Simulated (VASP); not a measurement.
Crystal: GaAs.

```
Ga As
1.0
     0.00000    2.82650    2.82650
     2.82650    0.00000    2.82650
     2.82650    2.82650    0.00000
Ga As
1 1
Direct
  0.00000 0.00000 0.00000
  0.25531 0.25531 0.25531
```

| Item | Value |
| --- | --- |
| Program | VASP 6.6.1 |
| Task | relaxation of the atoms |
| Functional | HSE06 |
| Potentials or basis | VASP PAW PBE potentials, release 64 (Ga_d, As) |
| Cutoff | 450 eV |
| k mesh | 2 × 2 × 2 |
| Occupations | gaussian, width 0.01 eV |
| Spin | no spin polarisation |

At the start: pressure 6.5 GPa; volume 22.58 Å³/atom.

**Question.** How do energy, volume and symmetry change on relaxing?

**Answer.** Over 3 steps the energy falls by 6.8 meV/atom at a fixed cell; space group F-43m (No. 216, to 0.1 Å) before and after.

The path:
```tsv
step	energy change (eV)	largest force (eV/Å)	pressure (GPa)
1	0.0000	0.5074	6.52
2	-0.0136	0.0323	6.43
3	-0.0137	0.0001	6.43
```

Final structure:
```yaml
crystal:
  lattice:
    - [0.00000, 2.82650, 2.82650]
    - [2.82650, 0.00000, 2.82650]
    - [2.82650, 2.82650, 0.00000]
  atoms:
    - { symbol: Ga, position: [0.00265, 0.00265, 0.00265] }
    - { symbol: As, position: [0.25265, 0.25265, 0.25265] }
```

Caveat: the k points lie up to 0.96 Å⁻¹ apart, too coarse for converged energies, forces and pressures; the PAW data sets were made with another functional, which shifts forces and pressure a little.

The HSE06 relaxation behind this (2 atoms in its input) took 4.7 min on one MPI rank of Intel Xeon 8481C. Command: `mpirun -np 1 vasp_std > vasp.out`. The host was shared, so the time is rough.
